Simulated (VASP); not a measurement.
Set up this calculation in VASP 6.6.1, as the native input.

```
Task                   : relaxation of cell and atoms
Functional             : PBEsol
Potentials or basis    : VASP PAW PBE potentials, release 64 (Ti_sv)
Cutoff                 : 500 eV
k mesh                 : 17 × 17 × 17
Occupations            : fermi-dirac, width 0.08 eV
Spin                   : no spin polarisation
Dipole correction      : no
Further INCAR settings : ALGO = Normal; EDIFF = 1e-07; IBRION = 2; EDIFFG = -0.005; NSW = 60; ISIF = 3
```

The structure of Ti lies in POSCAR:

```
Ti
1.0
    0.0000000000      2.0300867896      2.0300867896
    2.0300867896      0.0000000000      2.0300867896
    2.0300867896      2.0300867896      0.0000000000
Ti
1
Direct
    0.0000000000      0.0000000000      0.0000000000
```

This isn't the form of Ti at room conditions, which is hcp.

The input as run:

INCAR

```
SYSTEM = Ti
ALGO = Normal
EDIFF = 1E-7
EDIFFG = -0.005
ENCUT = 500
GGA = PS
GGA_COMPAT = .False.
IBRION = 2
ISIF = 3
ISMEAR = -1
LASPH = .True.
LCHARG = .False.
LREAL = .False.
LWAVE = .False.
NELM = 120
NELMIN = 4
NSW = 60
PREC = Accurate
SIGMA = 0.08
```

KPOINTS

```
k-points
0
Gamma
  17 17 17
  0 0 0
```

Potentials or basis: VASP PAW PBE potentials, release 64 (Ti_sv).

Launch:

```sh
$ cat potpaw_PBE.64/Ti_sv/POTCAR > POTCAR
$ mpirun -np 1 vasp_std > vasp.out
```

It gave:

```
Relaxed volume                        : 16.66 Å³/atom
Relaxed cell                          : a = 2.867 Å, b = 2.867 Å, c = 2.867 Å, α = 60.00°, β = 60.00°, γ = 60.00°
Space group after relaxing (to 0.1 Å) : Fm-3m (No. 225)
Energy gained by relaxing             : 0.1 meV/atom
Ionic steps                           : 3
Pressure after relaxing               : 0.0 GPa
Band gap on the k mesh                : zero (bands 6 and 7 overlap by 1.39 eV)
```

Caveat: the PAW data sets were made with another functional, which shifts forces and pressure a little.

Wall time 37 s on 1 thread of Intel Xeon 8481C, with other jobs on the host, peak memory 0.16 GiB.
